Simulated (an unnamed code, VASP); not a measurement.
**Hf2SnTe2 in VASP and in the unnamed code**

INCAR

```
  PREC = Accurate
  ENCUT = 600
  EDIFF = 1E-6
  ISMEAR = 0
  SIGMA = 0.1
  LREAL = False
  LASPH = True
  NELM = 60
  ALGO = Fast
  ISIF = 3
  LWAVE = False
  LCHARG = False
  GGA = PE
  IBRION = 2
  NSW = 90
  EDIFFG = -0.04
```

Contents of KPOINTS:

```
Automatic mesh
0
Gamma
  6 6 6
```

POSCAR

```
Hf2SnTe2
1.0
   -2.2706866000      2.2706866000      5.4543594400
    2.2706866000     -2.2706866000      5.4543594400
    2.2706866000      2.2706866000     -5.4543594400
Hf Sn Te
2 1 2
Direct
    0.7500000000      0.2500000000      0.5000000000
    0.2500000000      0.7500000000      0.5000000000
    0.0000000000      0.0000000000      0.0000000000
    0.3750000000      0.3750000000      0.0000000000
    0.6250000000      0.6250000000      0.0000000000
```

Input for the unnamed code:

```yaml
crystal:
  lattice:
    - [-2.2706866, 2.2706866, 5.45435944]
    - [2.2706866, -2.2706866, 5.45435944]
    - [2.2706866, 2.2706866, -5.45435944]
  atoms:
    - { symbol: Hf, position: [0.75, 0.25, 0.5] }
    - { symbol: Hf, position: [0.25, 0.75, 0.5] }
    - { symbol: Sn, position: [0.0, 0.0, 0.0] }
    - { symbol: Te, position: [0.375, 0.375, 0.0] }
    - { symbol: Te, position: [0.625, 0.625, 0.0] }
basis:
  ecutwfc: 420
kpoints:
  mp_grid: { grid: [6, 6, 6] }
hamiltonian:
  xc: pbe
scf:
  occupations: { method: gaussian, width: 0.1 }
  lower_state_search: "off"
output:
  forces: true
  stress: true
  eigenvalues: true
relax:
  adjacent_minimum: "off"
  f_tol: 0.04
  max_steps: 70
  cell: { stress_tol: 0.4 }
```

Change from the starting cell: species swapped into the PrNi2P2 type (I4/mmm, No. 139).

Alike in both runs: task relaxation of cell and atoms; functional PBE; k mesh 6 × 6 × 6; occupations gaussian, width 0.1 eV; no spin polarisation.

```csv
,VASP,unnamed code
version,VASP 6.6.1,unnamed code
potentials or method,"VASP PAW PBE potentials, release 64 (Hf_pv, Sn_d, Te), cutoff 600 eV","scalar-relativistic, plane waves, PAW"
valence electrons in the cell,46,98
```

```tsv
	VASP	unnamed code	unnamed code less VASP
gap on the k mesh at the Fermi level, each at its own relaxed structure (eV)	none	none	-
relaxed volume (Å³/atom)	27.83	27.90	+0.072
relaxed cell length with the largest relative difference (Å)	6.395	6.438	+0.0423
```

A gap of «none» marks a metal or a gap that the smearing closes. VASP's potentials hold 46 valence electrons a cell and the unnamed code's 98, so a difference there can come from the potentials and not from the codes.

Spin-orbit coupling is off throughout. Noted on VASP's run: the volume moved by over 15 %.

Cost of the runs:

- unnamed code: 152 s of wall time on 1 thread of an Intel Xeon Platinum 8175M (Skylake/Cascade Lake), started by `dft run input.yaml --threads 1 --pin off --max-ram 2560MiB --backend cpu --events-out ev --progress --plain --runs-dir out`.

Each run was timed once on a host shared with other jobs, which can slow it. The unnamed code's time covers its whole relaxation, of 8 steps. The unnamed code was a development build.
